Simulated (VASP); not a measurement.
A run of VASP 6.6.1:

File INCAR:

```
SYSTEM = GaAs
PREC = Accurate ; ENCUT = 500
EDIFF = 1E-6 ; ISMEAR = 0
SIGMA = 0.01 ; LREAL = .False.
LASPH = .True. ; NELM = 120
ALGO = Normal ; ISIF = 2
LWAVE = .False. ; LCHARG = .True.
GGA = PE ; LELF = .True.
LVHAR = .True. ; NBANDS = 16
GGA_COMPAT = .False.
```

Contents of KPOINTS:

```
regular mesh
0
Gamma
  5 5 5
  0 0 0
```

File POSCAR:

```
GaAs
1.0
    0.0000000000      2.8330831934      2.8330831934
    2.8330831934      0.0000000000      2.8330831934
    2.8330831934      2.8330831934      0.0000000000
Ga As
1 1
Direct
    0.0000000000      0.0000000000      0.0000000000
    0.2500000000      0.2500000000      0.2500000000
```

Potentials or basis: VASP PAW PBE potentials, release 64 (Ga_d, As).

Launch:

```sh
$ cat potpaw_PBE.64/Ga_d/POTCAR potpaw_PBE.64/As/POTCAR > POTCAR
$ mpirun -np 1 vasp_std > vasp.out
```

Hardware: 1 thread of AMD EPYC (Zen 3), with other jobs on the host.

**Question.** Estimate the wall time of this run.

**Answer.** It took 10 s on 1 thread of AMD EPYC (Zen 3), with other jobs on the host, peak memory 0.13 GiB. Counts: scf iterations 12, k points 10.
